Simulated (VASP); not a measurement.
Al2Ru: single point with LDA

Crystal: Al2Ru.

```
Al Ru
1.0
    -1.40777    1.40777    3.79350
     1.40777   -1.40777    3.79350
     1.40777    1.40777   -3.79350
Al Ru
2 1
Direct
  0.65909 0.65909 0.00000
  0.34091 0.34091 0.00000
  0.00000 0.00000 0.00000
```

```yaml
Program: VASP 6.6.1
Task: single point
Functional: LDA
Potentials_or_basis: VASP PAW LDA potentials, release 64 (Al, Ru_pv)
Cutoff: 520 eV
k_mesh: 20 × 20 × 20
Occupations: gaussian, width 0.15 eV
Spin: collinear spin, ferromagnetic start
Starting_moments: "[0.0, 0.0, 0.188] μB"
Fixed_moment: 0.1875 μB
Dipole_correction: no
Further_INCAR_settings: ALGO = Normal; EDIFF = 1e-06; NBANDS = 21
```

```
Pressure                                              : 103.7 GPa
Largest force                                         : 1.472 eV/Å
Net moment                                            : 0.19 μB per cell
Site moments                                          : Al +0.02; Ru +0.08 μB
Valence electrons inside the program's atomic spheres : Al 1.06; Ru 13.55
```

Forces in eV/Å, atoms in the order of the input:
```
Al   0.000  0.000  1.472
Al   0.000  0.000 -1.472
Ru   0.000  0.000  0.000
```

Stress tensor (GPa, compression positive):
```
102.60   0.00   0.00
  0.00 102.60   0.00
  0.00   0.00 105.86
```

It took 23 min on 1 thread of Oxide Virtual Turin-like Processor, with other jobs on the host, peak memory 0.61 GiB.

Caveat: the cell stands under pressure; the total moment is fixed, so each spin has its own Fermi level and the state may be an excited one; forces of over 1 eV/Å act on the atoms, so gaps and moduli don't describe the material at rest.
